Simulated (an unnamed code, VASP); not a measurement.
## AlNi2: VASP beside the unnamed code

```
CELL_PARAMETERS angstrom
3.97400 0.00000 0.00000
-1.98700 3.44159 0.00000
0.00000 0.00000 4.90426
ATOMIC_POSITIONS crystal
Al 0.33333 0.66667 0.18987
Al 0.66667 0.33333 0.81013
Ni 0.33333 0.66667 0.68511
Ni 0.66667 0.33333 0.31489
Ni 0.00000 0.00000 0.50000
Ni 0.00000 0.00000 0.00000
```

Alike in both runs: task single point; functional r2SCAN; k mesh 3 × 3 × 2; occupations gaussian, width 0.1 eV; no spin polarisation.

|  | VASP | unnamed code |
| --- | --- | --- |
| version | VASP 6.6.1 | unnamed code |
| potentials or method | VASP PAW PBE potentials, release 64 (Al, Ni) | scalar-relativistic, plane waves, PAW |
| plane-wave cutoff (eV) | 520 | 500 |
| valence electrons in the cell | 46 | 78 |

VASP gave:

| Quantity | Value |
| --- | --- |
| gap on the k mesh at the Fermi level (eV) | none |
| pressure (GPa) | 1.1 |
| traceless stress, the component that is largest in VASP (GPa) | -1.00 |
| rms of the force components (eV/Å) | 0.068 |

**Question.** What did the unnamed code give for the same quantities?

**Answer.** gap on the k mesh at the Fermi level (eV): none; pressure (GPa): 1.0; traceless stress, the component that is largest in VASP (GPa): -1.15; rms of the force components (eV/Å): 0.066.

VASP's potentials were made for PBE, not for r2SCAN. Atom by atom the forces differ by 0.004 eV/Å (rms over components). A gap of «none» marks a metal or a gap that the smearing closes. VASP's potentials hold 46 valence electrons a cell and the unnamed code's 78, so a difference there can come from the potentials and not from the codes.

The k mesh is coarse, so the values compare programs but aren't converged.

How long it took:

- unnamed code: 3.9 s of wall time on 1 thread of an Intel Xeon Platinum 8488C (Sapphire Rapids), started by `dft run input.yaml --threads 1 --pin off --max-ram 2560MiB --backend cpu --events-out ev --progress --plain --runs-dir out`.

Each time is that of a single run on a shared host, so it is rough. A time includes anything else that the run computed. The unnamed code was a development build.
